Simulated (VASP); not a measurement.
PtSe2: single point with PBE+D3(BJ)

The system is PtSe2, a slab with vacuum.

```xyz
3
Lattice="3.7060 0.0000 0.0000 -1.8530 3.2095 0.0000 0.0000 0.0000 32.0000" Properties=species:S:1:pos:R:3 pbc="T T T"
Pt    0.0000    0.0000   16.0000
Se    0.0000    2.1397   17.2965
Se    1.8530    1.0698   14.7035
```

| Quantity | Value |
| --- | --- |
| Program | VASP 6.6.1 |
| Task | single point |
| Functional | PBE |
| Dispersion | D3(BJ) |
| Potentials or basis | VASP PAW PBE potentials, release 64 (Pt, Se) |
| Cutoff | 400 eV |
| k mesh | 9 × 9 × 1 |
| Occupations | gaussian, width 0.02 eV |
| Spin | no spin polarisation |

- Largest force: 0.345 eV/Å
- Band gap on the k mesh: 1.42 eV (least direct gap 1.56 eV)
- Dispersion energy per atom: -0.300 eV

Forces on the atoms (eV/Å):
```
Pt   0.000  0.000  0.000
Se   0.000  0.000  0.345
Se   0.000  0.000 -0.345
```

Levels at points of the mesh, in eV from the valence-band top:
```tsv
k point	band 7	band 8	band 9	band 10	band 11	band 12	band 13	band 14	band 15	band 16
(0.00, 0.00, 0.00)	-2.92	-1.22	-0.61	0.00	0.00	3.07	3.07	4.59	5.21	5.62
```

Wall time 89 s on 1 thread of Intel Xeon 8481C (shared host), peak memory 0.34 GiB.

Caveat: spin-orbit coupling is left out, which moves the levels of the heavy elements.
